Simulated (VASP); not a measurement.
Write the native input for VASP 6.6.1 that does the following.

```
Task                   : single point
Functional             : r2SCAN
Potentials or basis    : VASP PAW PBE potentials, release 64 (La, Bi_d)
Cutoff                 : 550 eV
k mesh                 : 5 × 5 × 5
Occupations            : fermi-dirac, width 0.1 eV
Spin                   : no spin polarisation
Dipole correction      : no
Further INCAR settings : ALGO = Normal; EDIFF = 1e-06; NBANDS = 20
```

The system is LaBi.

```
La Bi
1.0
     0.00000    3.29386    3.29386
     3.29386    0.00000    3.29386
     3.29386    3.29386    0.00000
La Bi
1 1
Direct
  0.00000 0.00000 0.00000
  0.50000 0.50000 0.50000
```

These files were run (other wordings do the same):

POSCAR

```
LaBi
1.0
    0.0000000000      3.2938600000      3.2938600000
    3.2938600000      0.0000000000      3.2938600000
    3.2938600000      3.2938600000      0.0000000000
La Bi
1 1
Direct
    0.0000000000      0.0000000000      0.0000000000
    0.5000000000      0.5000000000      0.5000000000
```

INCAR.step1

```
ALGO = Normal
EDIFF = 1E-5
ENCUT = 550
GGA = PE
GGA_COMPAT = F
ISMEAR = -1
LASPH = T
LCHARG = F
LMAXMIX = 6
LREAL = F
LWAVE = T
NBANDS = 20
NELM = 200
PREC = Accurate
SIGMA = 0.1
```

INCAR.step2

```
ALGO = Normal
EDIFF = 1E-6
ENCUT = 550
GGA_COMPAT = F
ISIF = 2
ISMEAR = -1
ISTART = 1
LASPH = T
LCHARG = F
LMAXMIX = 6
LMIXTAU = T
LREAL = F
LWAVE = F
METAGGA = R2SCAN
NBANDS = 20
NELM = 200
PREC = Accurate
SIGMA = 0.1
```

KPOINTS

```
k-points
0
Gamma
  5 5 5
```

Potentials or basis: VASP PAW PBE potentials, release 64 (La, Bi_d).

Run with:

```bash
$ cat potpaw_PBE.64/La/POTCAR potpaw_PBE.64/Bi_d/POTCAR > POTCAR
$ cp INCAR.step1 INCAR
$ mpirun -np 1 vasp_std > vasp.out
$ cp INCAR.step2 INCAR
$ mpirun -np 1 vasp_std > vasp.out
```

It gave:

The pressure is 1.7 GPa. The band gap on the k mesh is zero (bands 13 and 14 overlap by 0.16 eV).

Caveat: the PAW data sets were made with another functional, which shifts forces and pressure a little; spin-orbit coupling is left out, which moves the levels of the heavy elements.

It took 44 s on 1 thread of Intel Xeon 8481C, on a shared host, peak memory 0.23 GiB.
